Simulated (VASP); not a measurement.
# AgB (Fd-3m) in VASP: notebook

The runs below take AgB through single point, with PBE.

Everything below comes from runs of VASP 6.6.1. Logs are shortened: lines on timing, memory, paths and dates and some standing lists are left out, and cuts for length are marked.

## Step 1: The cell of the first run

The structure is cubic, space group Fd-3m (No. 227). Conventional cell: a = 5.766 Å, b = 5.766 Å, c = 5.766 Å, α = 90.00°, β = 90.00°, γ = 90.00°. Ag (site symmetry -43m) has 4 Ag at 2.50 Å and 10 B at 2.50 to 2.88 Å within 3.3 Å. Within 3.3 Å of B (site symmetry -43m) lie 10 Ag at 2.50 to 2.88 Å and 4 B at 2.50 Å.

## Step 2: Single point, PBE

Input file INCAR:

```
  PREC = Accurate
  ENCUT = 500
  EDIFF = 1E-6
  ISMEAR = 0
  SIGMA = 0.1
  LREAL = False
  LASPH = True
  NELM = 120
  ALGO = Normal
  ISIF = 2
  LWAVE = False
  LCHARG = False
  GGA = PE
  NBANDS = 22
  GGA_COMPAT = False
```

Input file KPOINTS:

```
Automatic mesh
0
Gamma
  6 6 6
```

Input file POSCAR:

```
AgB
1.0
    0.0000000000      2.8830749400      2.8830749400
    2.8830749400      0.0000000000      2.8830749400
    2.8830749400      2.8830749400      0.0000000000
Ag B
2 2
Direct
    0.7500000000      0.7500000000      0.7500000000
    0.5000000000      0.5000000000      0.5000000000
    0.2500000000      0.2500000000      0.2500000000
    0.0000000000      0.0000000000      0.0000000000
```

Potentials or basis: VASP PAW PBE potentials, release 64 (Ag, B).

On the command line:

```console
cat potpaw_PBE.64/Ag/POTCAR potpaw_PBE.64/B/POTCAR > POTCAR
mpirun -np 1 vasp_std > vasp.out
```

OUTCAR:

```text
PREC = Accurate
   ENCUT = 500
   EDIFF = 1E-6
   ISMEAR = 0
   LREAL = False
   LASPH = True
   NELM = 120
   ISIF = 2
   GGA = PE

 ion  position               nearest neighbor table
   1  0.750  0.750  0.750-   2 2.50   2 2.50   2 2.50   2 2.50   4 2.50   4 2.50   4 2.50   4 2.50
                             3 2.88   3 2.88   3 2.88   3 2.88   3 2.88   3 2.88
   2  0.500  0.500  0.500-   3 2.50   3 2.50   3 2.50   1 2.50   3 2.50   1 2.50   1 2.50   1 2.50
                             4 2.88   4 2.88   4 2.88   4 2.88   4 2.88   4 2.88
   3  0.250  0.250  0.250-   2 2.50   2 2.50   2 2.50   2 2.50   1 2.88   1 2.88   1 2.88   1 2.88
                             1 2.88   1 2.88
   4  0.000  0.000  0.000-   1 2.50   1 2.50   1 2.50   1 2.50   2 2.88   2 2.88   2 2.88   2 2.88
                             2 2.88   2 2.88

  LATTYP: Found a face centered cubic cell.
 ALAT       =     5.7661498800

  Lattice vectors:

 A1 = (   0.0000000000,   2.8830749400,   2.8830749400)
 A2 = (   2.8830749400,   0.0000000000,   2.8830749400)
 A3 = (   2.8830749400,   2.8830749400,   0.0000000000)

Analysis of symmetry for initial positions (statically):
=====================================================================
 Subroutine PRICEL returns:
 Original cell was already a primitive cell.

 Routine SETGRP: Setting up the symmetry group for a
 face centered cubic supercell.

 Subroutine GETGRP returns: Found 48 space group operations
 (whereof 24 operations were pure point group operations)
 out of a pool of 48 trial point group operations.

The static configuration has the point symmetry T_d .
 The point group associated with its full space group is O_h .

Analysis of symmetry for dynamics (positions and initial velocities):
=====================================================================
 Subroutine PRICEL returns:
 Original cell was already a primitive cell.

 Routine SETGRP: Setting up the symmetry group for a
 face centered cubic supercell.

 Subroutine GETGRP returns: Found 48 space group operations
 (whereof 24 operations were pure point group operations)
 out of a pool of 48 trial point group operations.

The dynamic configuration has the point symmetry T_d .
 The point group associated with its full space group is O_h .

 Subroutine INISYM returns: Found 48 space group operations
 (whereof 24 operations are pure point group operations),
 and found     1 'primitive' translations

----------------------------------------------------------------------------------------

                                     Primitive cell

  volume of cell :      47.9289

  direct lattice vectors                    reciprocal lattice vectors
     0.000000000  2.883074940  2.883074940    -0.173425946  0.173425946  0.173425946
     2.883074940  0.000000000  2.883074940     0.173425946 -0.173425946  0.173425946
     2.883074940  2.883074940  0.000000000     0.173425946  0.173425946 -0.173425946

  length of vectors
     4.077283681  4.077283681  4.077283681     0.300382551  0.300382551  0.300382551

  position of ions in fractional coordinates (direct lattice)
     0.750000000  0.750000000  0.750000000
     0.500000000  0.500000000  0.500000000
     0.250000000  0.250000000  0.250000000
     0.000000000  0.000000000  0.000000000

  ion indices of the primitive-cell ions
   primitive index   ion index
                 1           1
                 2           2
                 3           3
                 4           4

----------------------------------------------------------------------------------------

 KPOINTS: Automatic mesh

Automatic generation of k-mesh.
 Grid dimensions read from file:
 generate k-points for:    6    6    6

 Generating k-lattice:

  Cartesian coordinates                     Fractional coordinates (reciprocal lattice)
    -0.028904324  0.028904324  0.028904324     0.166666667  0.000000000  0.000000000
     0.028904324 -0.028904324  0.028904324     0.000000000  0.166666667  0.000000000
     0.028904324  0.028904324 -0.028904324     0.000000000  0.000000000  0.166666667

  Length of vectors
     0.050063758  0.050063758  0.050063758

  Shift w.r.t. Gamma in fractional coordinates (k-lattice)
     0.000000000  0.000000000  0.000000000

 Subroutine IBZKPT returns following result:
 ===========================================

 Found     16 irreducible k-points:

 Following reciprocal coordinates:
            Coordinates               Weight
  0.000000  0.000000  0.000000      1.000000
  0.166667  0.000000  0.000000      8.000000
  0.333333  0.000000  0.000000      8.000000
  0.500000  0.000000  0.000000      4.000000
  0.166667  0.166667  0.000000      6.000000
  0.333333  0.166667  0.000000     24.000000
[... 8 lines left out ...]
 -0.333333  0.333333  0.166667     24.000000
 -0.333333  0.500000  0.166667     12.000000
   k-points           NKPTS =     16   k-points in BZ     NKDIM =     16   number of bands    NBANDS=     22
   number of dos      NEDOS =    301   number of ions     NIONS =      4
   total plane-waves  NPLWV =  27000
   dimension x,y,z NGX =    30 NGY =   30 NGZ =   30
   dimension x,y,z NGXF=    60 NGYF=   60 NGZF=   60
   ions per type =               2   2
   NGX,Y,Z   is equivalent  to a cutoff of  12.23, 12.23, 12.23 a.u.
   NGXF,Y,Z  is equivalent  to a cutoff of  24.46, 24.46, 24.46 a.u.
 SYSTEM =  unknown system
   PREC   = accura    normal or accurate (medium, high low for compatibility)
   ISTART =      0    job   : 0-new  1-cont  2-samecut
   ICHARG =      2    charge: 1-file 2-atom 10-const
   ISPIN  =      1    spin polarized calculation?
   LNONCOLLINEAR =      F non collinear calculations
   LSORBIT =      F    spin-orbit coupling
   LASPH  =      T    aspherical Exc in radial PAW
   ENCUT  =  500.0 eV  36.75 Ry    6.06 a.u.   7.43  7.43  7.43*2*pi/ulx,y,z
   NELM   =    120;   NELMIN=  2; NELMDL= -5     # of ELM steps
   EDIFF  = 0.1E-05   stopping-criterion for ELM
   LREAL  =      F    real-space projection
[... 7 lines left out ...]
   TEBEG  =    0.0;   TEEND  =   0.0 temperature during run
   PSTRESS=    0.0 pullay stress
   NELECT =      28.0000    total number of electrons
   NUPDOWN=      -1.0000    fix difference up-down
   EMIN   =  10.00;   EMAX   =-10.00  energy-range for DOS
   EFERMI =   0.00;   METHOD = LEGACY
   ISMEAR =     0;   SIGMA  =   0.10  broadening in eV -4-tet -1-fermi 0-gaus
   EFERMI_NEDOS =   21; number of points for ismear=-14 and -15
   IALGO  =     38    algorithm
   IMIX   =      4    mixing-type and parameters
     AMIX     =   0.40;   BMIX     =  1.00
     AMIX_MAG =   1.60;   BMIX_MAG =  1.00
  volume/ion in A,a.u.               =      11.98        80.86
  Fermi-wavevector in a.u.,A,eV,Ry     =   1.368553  2.586190 25.482854  1.872937
  Thomas-Fermi vector in A             =   2.494507
   LORBIT       =      0    0 simple, 1 ext, 2 COOP (PROOUT), +10 PAW based schemes
   GGA     = PE    functional components
   LHFCALC =     F    Hartree Fock is set to
   AEXX    =    0.0000 exact exchange contribution
   IVDW    =     0    specifies the selected vdW correction
   LEPSILON=     F    determine dielectric tensor
   LRPA    =     F    only Hartree local field effects (RPA)
 non-spin polarized calculation
 Gauss-broadening in eV      SIGMA  =   0.10
  energy-cutoff  :      500.00
  volume of cell :       47.93
 maximum number of plane-waves:      1243
 NGX is ok and might be reduce to    30

 number of electron      28.0000012 magnetization

 Free energy of the ion-electron system (eV)
  ---------------------------------------------------
  ext. energy  EPLUGINS =         0.00000000
  ---------------------------------------------------
  free energy    TOTEN  =       -12.21777873 eV

  energy without entropy =      -12.20453774  energy(sigma->0) =      -12.21115824

 E-fermi :   9.1607     XC(G=0): -12.3813

 val. band max:        9.1509283267   @ k =  -0.1667   0.1667   0.0000
 cond. band min:       9.1855884976   @ k =   0.0000   0.0000   0.0000
 fundamental gap:      0.0346601709
 Fermi energy:         9.1606552389

 k-point     1 :       0.0000    0.0000    0.0000
  band No.  band energies     occupation
      1      -2.8236      2.00000
      2       1.9624      2.00000
      3       1.9624      2.00000
      4       1.9624      2.00000
      5       2.1355      2.00000
      6       2.1355      2.00000
[... 14 lines left out ...]
     21      16.8633      0.00000
     22      16.8633      0.00000

 k-point     2 :       0.1667    0.0000    0.0000
  band No.  band energies     occupation
      1      -2.4684      2.00000
      2       1.7059      2.00000
      3       1.7059      2.00000
      4       1.9884      2.00000
      5       2.4597      2.00000
      6       2.4597      2.00000
[... 14 lines left out ...]
     21      16.5512      0.00000
     22      17.4274      0.00000

 k-point     3 :       0.3333    0.0000    0.0000
  band No.  band energies     occupation
      1      -1.4974      2.00000
      2       1.4740      2.00000
      3       1.6416      2.00000
      4       1.6416      2.00000
      5       2.2934      2.00000
      6       2.3515      2.00000
[... 14 lines left out ...]
     21      16.8808      0.00000
     22      17.5313      0.00000
[... 276 lines left out ...]
 k-point    15 :      -0.3333    0.3333    0.1667
  band No.  band energies     occupation
      1      -0.2790      2.00000
      2       0.3682      2.00000
      3       1.9276      2.00000
      4       2.0566      2.00000
      5       2.5116      2.00000
      6       2.6724      2.00000
[... 14 lines left out ...]
     21      17.7103      0.00000
     22      18.6197      0.00000

 k-point    16 :      -0.3333    0.5000    0.1667
  band No.  band energies     occupation
      1      -0.0018      2.00000
      2      -0.0018      2.00000
      3       2.3563      2.00000
      4       2.3563      2.00000
      5       2.6327      2.00000
      6       2.6327      2.00000
[... 14 lines left out ...]
     21      18.7411      0.00000
     22      18.7411      0.00000

------------------------ aborting loop because EDIFF is reached ----------------------------------------

  FORCE on cell =-STRESS in cart. coord.  units (eV):
  Direction    XX          YY          ZZ          XY          YZ          ZX
  --------------------------------------------------------------------------------------
  -------------------------------------------------------------------------------------
  Total        4.1148242      4.1148242      4.1148242      0.0000000      0.0000000      0.0000000
  in kB      137.5511050    137.5511050    137.5511050      0.0000000      0.0000000      0.0000000
  external PRESSURE =     137.5511050 kB  Pullay stress =       0.0000000 kB

 VOLUME and BASIS-vectors are now :
 -----------------------------------------------------------------------------
  energy-cutoff  :      500.00
  volume of cell :       47.93
      direct lattice vectors                 reciprocal lattice vectors
     0.000000000  2.883074940  2.883074940    -0.173425946  0.173425946  0.173425946
     2.883074940  0.000000000  2.883074940     0.173425946 -0.173425946  0.173425946
     2.883074940  2.883074940  0.000000000     0.173425946  0.173425946 -0.173425946

 POSITION                                       TOTAL-FORCE (eV/Angst)
 -----------------------------------------------------------------------------------
      4.32461      4.32461      4.32461         0.000000      0.000000      0.000000
      2.88307      2.88307      2.88307        -0.000000     -0.000000     -0.000000
      1.44154      1.44154      1.44154        -0.000000      0.000000     -0.000000
      0.00000      0.00000      0.00000         0.000000     -0.000000      0.000000
 -----------------------------------------------------------------------------------
    total drift:                                0.000000     -0.000000     -0.000000

  FREE ENERGIE OF THE ION-ELECTRON SYSTEM (eV)
  ---------------------------------------------------
  free  energy   TOTEN  =       -12.2177787305 eV

  energy  without entropy=      -12.2045377400  energy(sigma->0) =      -12.21115824
```

It took 31 s on 1 thread of Intel Xeon (Emerald Rapids), shared host; peak memory 0.17 GiB.

Results:

- Free energy: -12.2178 eV
- Pressure: 13.8 GPa
- Band gap on the k mesh: zero (bands 14 and 15 overlap by 0.52 eV)

Caveat: the cell stands under pressure.

## Step 3: Single point, PBE

This run uses another cell than the first one, of 13.21 Å³/atom.

Input file INCAR:

```
ALGO     = Normal         # electronic algorithm
EDIFF    = 1E-6           # SCF threshold, eV
ENCUT    = 500            # plane-wave cutoff, eV
GGA      = PE             # functional
GGA_COMPAT= F            
ISIF     = 2              # what is computed and relaxed
ISMEAR   = 0              # smearing method
LASPH    = T              # aspherical terms in the spheres
LCHARG   = T              # write CHGCAR
LELF     = T              # ELF
LREAL    = F              # projectors in reciprocal space
LVHAR    = T            
LWAVE    = F              # write WAVECAR
NBANDS   = 22             # bands
NELM     = 120            # most SCF steps
PREC     = Accurate       # precision mode
SIGMA    = 0.1            # smearing width, eV
```

Input file KPOINTS:

```
k-points
0
Gamma
  14 14 14
```

Input file POSCAR:

```
AgB
1.0
    0.0000000000      2.9780449563      2.9780449563
    2.9780449563      0.0000000000      2.9780449563
    2.9780449563      2.9780449563      0.0000000000
Ag B
2 2
Direct
    0.2500000000      0.2500000000      0.2500000000
    0.0000000000      0.0000000000      0.0000000000
    0.7500000000      0.7500000000      0.7500000000
    0.5000000000      0.5000000000      0.5000000000
```

Potentials or basis: VASP PAW PBE potentials, release 64 (Ag, B).

On the command line:

```console
cat potpaw_PBE.64/Ag/POTCAR potpaw_PBE.64/B/POTCAR > POTCAR
mpirun -np 1 vasp_std > vasp.out
```

Wall time 87 s (1 thread of Intel Xeon 8481C, shared host); peak memory 0.24 GiB.

It converged, with:

* Free energy: -12.4382 eV
* Pressure: -0.2 GPa
* Band gap on the k mesh: zero (bands 14 and 15 overlap by 0.59 eV)

Levels at points of the mesh, in eV from the Fermi level:
```tsv
k point	band 11	band 12	band 13	band 14	band 15	band 16	band 17	band 18
(0.00, 0.00, 0.00)	-3.92	-1.38	0.18	0.18	0.18	2.33	2.38	2.38
(0.50, 0.00, 0.00)	-4.22	-3.72	-1.40	0.29	0.29	1.57	1.57	4.11
(0.50, 0.50, 0.00)	-4.02	-4.02	-3.39	-3.39	0.11	0.11	4.77	4.77
```

The gap in the log of VASP goes by the Fermi energy; the results here count the filled bands.